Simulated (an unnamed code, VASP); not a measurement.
Two plane-wave programs on W

Contents of INCAR:

```
PREC = Accurate
ENCUT = 600
EDIFF = 1E-7
ISMEAR = 0
SIGMA = 0.1
LREAL = F
LASPH = T
NELM = 100
ALGO = Fast
ISIF = 3
LWAVE = F
LCHARG = F
GGA = PE
IBRION = 2
NSW = 45
EDIFFG = -0.04
ISYM = 0
```

File KPOINTS:

```
Automatic mesh
0
Gamma
  4 4 4
```

Contents of POSCAR:

```
W
1.0
    5.2573298851     -0.1138138272     -0.2184981557
   -0.1155029179      5.2554885907     -0.2158850904
   -0.1903510723     -0.1947290296      6.2877088193
W
10
Direct
    0.0495438076      0.6681029570      0.2849273693
    0.5681908466      0.5130534345      0.1465382558
    0.6464107983      0.2650447708      0.7370927377
    0.3458821030      0.9686332524      0.0113161397
    0.2173078659      0.5006910655      0.7851041273
    0.2954921244      0.2527485830      0.3756293437
    0.0621696566      0.0193185036      0.6466642592
    0.8015408096      0.7464448484      0.8755092760
    0.8141184975      0.0977050706      0.2372429675
    0.5178017845      0.7971436887      0.5108607956
```

Input for the unnamed code:

```yaml
crystal:
  lattice:
    - [5.2573298851, -0.1138138272, -0.2184981557]
    - [-0.1155029179, 5.2554885907, -0.2158850904]
    - [-0.1903510723, -0.1947290296, 6.2877088193]
  atoms:
    - { symbol: W, position: [0.0495438076, 0.668102957, 0.2849273693] }
    - { symbol: W, position: [0.5681908466, 0.5130534345, 0.1465382558] }
    - { symbol: W, position: [0.6464107983, 0.2650447708, 0.7370927377] }
    - { symbol: W, position: [0.345882103, 0.9686332524, 0.0113161397] }
    - { symbol: W, position: [0.2173078659, 0.5006910655, 0.7851041273] }
    - { symbol: W, position: [0.2954921244, 0.252748583, 0.3756293437] }
    - { symbol: W, position: [0.0621696566, 0.0193185036, 0.6466642592] }
    - { symbol: W, position: [0.8015408096, 0.7464448484, 0.875509276] }
    - { symbol: W, position: [0.8141184975, 0.0977050706, 0.2372429675] }
    - { symbol: W, position: [0.5178017845, 0.7971436887, 0.5108607956] }
  symmetry: { detect: false }
basis:
  ecutwfc: 420
kpoints:
  mp_grid: { grid: [4, 4, 4] }
hamiltonian:
  xc: pbe
scf:
  occupations: { method: gaussian, width: 0.1 }
  lower_state_search: "off"
output:
  forces: true
  stress: true
  eigenvalues: true
relax:
  adjacent_minimum: "off"
  f_tol: 0.04
  max_steps: 25
  cell: { stress_tol: 0.3 }
```

Alike in both runs: task relaxation of cell and atoms; functional PBE; k mesh 4 × 4 × 4; occupations gaussian, width 0.1 eV; no spin polarisation.

|  | VASP | unnamed code |
| --- | --- | --- |
| version | VASP 6.6.1 | unnamed code |
| potentials or method | VASP PAW PBE potentials, release 64 (W_sv) | scalar-relativistic, plane waves, PAW |
| plane-wave cutoff (eV) | 600 | 420 |
| valence electrons in the cell | 140 | 140 |

```csv
,VASP,unnamed code,unnamed code less VASP
"gap on the k mesh at the Fermi level, each at its own relaxed structure (eV)",none,none,-
relaxed volume (Å³/atom),17.37,17.34,-0.037
relaxed length of the cell vector where the two differ most in proportion (Å),6.262,6.255,-0.0065
```

A gap of «none» marks a metal or a gap that the smearing closes.

Neither program's run includes spin-orbit coupling.

Time and hardware:

|  | unnamed code | VASP |
| --- | --- | --- |
| wall time | 5.0 min | not given |
| run on | 2 threads | 1 core |
| processor | Intel Xeon at 2.5 GHz (Skylake/Cascade Lake) | virtual AMD Turin |
| launch command | `dft run input.yaml --threads 2 --pin off --max-ram 5120MiB --backend cpu --events-out ev --progress --plain --runs-dir out` | `mpirun -np 1 vasp_std > vasp.out` |

Each run was timed once on a shared host, so it is rough. The unnamed code's time covers its whole relaxation, of 6 steps. The unnamed code was a development build.
